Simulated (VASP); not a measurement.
## KI: single point with PBE

KI:

```
CELL_PARAMETERS angstrom
5.00046 0.00000 0.00000
-2.50023 4.33053 0.00000
0.00000 0.00000 17.21128
ATOMIC_POSITIONS crystal
K 0.00000 0.00000 0.00000
K 0.33333 0.66667 0.25000
K 0.00000 0.00000 0.50000
K 0.66667 0.33333 0.75000
I 0.66667 0.33333 0.12228
I 0.66667 0.33333 0.37772
I 0.33333 0.66667 0.62228
I 0.33333 0.66667 0.87772
```

```
Program             : VASP 6.6.1
Task                : single point
Functional          : PBE
Potentials or basis : VASP PAW PBE potentials, release 64 (K_sv, I)
Cutoff              : 520 eV
k mesh              : 6 × 6 × 2
Occupations         : gaussian, width 0.02 eV
Spin                : no spin polarisation
```

```json
{
  "Pressure": "0.0 GPa",
  "Largest force": "0.010 eV/Å",
  "Band gap on the k mesh": "3.68 eV"
}
```

Forces on the atoms (eV/Å):
```
K    0.000  0.000  0.000
K    0.000  0.000  0.000
K    0.000  0.000  0.000
K    0.000  0.000  0.000
I    0.000  0.000  0.010
I    0.000  0.000 -0.010
I    0.000  0.000  0.010
I    0.000  0.000 -0.010
```

Levels at points of the mesh, in eV from the valence-band top:
```
           k point  band 30  band 31  band 32  band 33  band 34  band 35
(0.00, 0.00, 0.00)    -0.07    -0.07     0.00     3.68     4.55     4.81
(0.50, 0.00, 0.00)    -0.36    -0.23    -0.20     4.82     5.05     5.51
(0.00, 0.00, 0.50)    -0.10    -0.10    -0.10     4.01     4.01     5.27
(0.50, 0.00, 0.50)    -0.36    -0.23    -0.23     4.96     4.96     5.62
```

Wall time 3.7 min on 1 thread of Intel(R) Xeon(R) Platinum 8488C (Sapphire Rapids), with other jobs on the host, peak memory 0.55 GiB.

Caveat: spin-orbit coupling is left out, which moves the levels of the heavy elements. A k mesh can miss the band edges.
